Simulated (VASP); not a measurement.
A run of VASP 6.6.1 is set up as follows.

INCAR

```
  ALGO = Fast
  EDIFF = 1E-6
  ENCUT = 520
  GGA = PE
  ISIF = 2
  ISMEAR = 0
  LASPH = T
  LCHARG = T
  LELF = T
  LREAL = F
  LVHAR = T
  LWAVE = F
  NBANDS = 18
  NELM = 100
  PREC = Accurate
  SIGMA = 0.15
```

KPOINTS

```
k-points
0
Gamma
  18 18 18
```

POSCAR

```
TiAl3
1.0
   -1.9226734292      1.9419001635      4.3114047966
    1.9226734292     -1.9419001635      4.3114047966
    1.9226734292      1.9419001635     -4.3114047966
Ti Al
1 3
Direct
    0.0000000000      0.0000000000      0.0000000000
    0.5000000000      0.5000000000      0.0000000000
    0.7500000000      0.2500000000      0.5000000000
    0.2500000000      0.7500000000      0.5000000000
```

Potentials or basis: VASP PAW PBE potentials, release 64 (Ti_sv, Al).

Run with:

```sh
$ cat potpaw_PBE.64/Ti_sv/POTCAR potpaw_PBE.64/Al/POTCAR > POTCAR
$ mpirun -np 1 vasp_std > vasp.out
```

**Question.** Predict the largest force.

**Answer.** 0.005 eV/Å.

**Question.** Estimate the pressure.

**Answer.** -1.2 GPa.

Stress tensor (GPa, compression positive):
```
-0.98  0.00  0.00
 0.00 -2.06  0.00
 0.00  0.00 -0.68
```

Caveat: the cell differs from its parent crystal (strain +0.0100 x Voigt [0, 1, 0, 0, 0, 0]).

The PBE single point behind this (4 atoms in its input) needed 76 min on one MPI rank of AMD EPYC 7R13 (Zen 3). The host was shared with other jobs, which can slow a run.
